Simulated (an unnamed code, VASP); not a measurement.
## Two plane-wave programs on TiAl5

```xyz
12
Lattice="-4.0428 -4.0640 -0.0790 0.0790 4.0640 4.0429 -4.0843 4.0242 -4.0843" Properties=species:S:1:pos:R:3 pbc="T T T"
Al   -6.0206    6.0593   -0.0817
Al   -6.1033   -0.0963   -2.1463
Al   -4.0806    1.9862   -2.1055
Al   -3.9936    0.0627   -0.0367
Al   -1.9735    2.0442    0.0016
Al   -8.0816    1.9953   -2.1427
Al   -6.0624    1.9862   -0.1236
Al   -4.0423    3.9678   -0.0853
Al   -3.9554    2.0442    1.9835
Al   -1.9327    4.1266    2.0243
Ti   -8.0421    4.0273   -0.1212
Ti   -6.0602    4.0273   -2.1032
```

Alike in both runs: functional PBE; k mesh 4 × 4 × 3; occupations gaussian, width 0.1 eV; no spin polarisation.

The unnamed code relaxed the structure, and its values are those at the end. VASP's run is a single point on that final structure, the one shown.

|  | VASP | unnamed code |
| --- | --- | --- |
| version | VASP 6.6.1 | unnamed code |
| potentials or method | VASP PAW PBE potentials, release 64 (Al, Ti_sv) | scalar-relativistic, plane waves, PAW |
| plane-wave cutoff (eV) | 520 | 420 |
| valence electrons in the cell | 54 | 54 |

```tsv
	VASP	unnamed code	unnamed code less VASP
gap on the k mesh at the Fermi level (eV)	none	none	-
pressure (GPa)	-0.1	0.0	+0.03
rms of the force components (eV/Å)	0.006	0.006	+0.0001
```

A gap of «none» marks a metal or a gap that the smearing closes.

Time and hardware:

|  | unnamed code | VASP |
| --- | --- | --- |
| wall time | 36 s | not given |
| run on | 4 threads | 1 core |
| processor | Intel Xeon Platinum 8259CL (Skylake/Cascade Lake) | Intel Xeon 8259CL |
| launch command | `dft run input.yaml --threads 4 --pin off --max-ram 9216MiB --backend cpu --events-out ev --progress --plain --runs-dir out` | `mpirun -np 1 vasp_std > vasp.out` |

Each time is that of a single run on a host shared with other jobs, which can slow it. The unnamed code's time covers its whole relaxation, of 5 steps. The unnamed code was a development build.
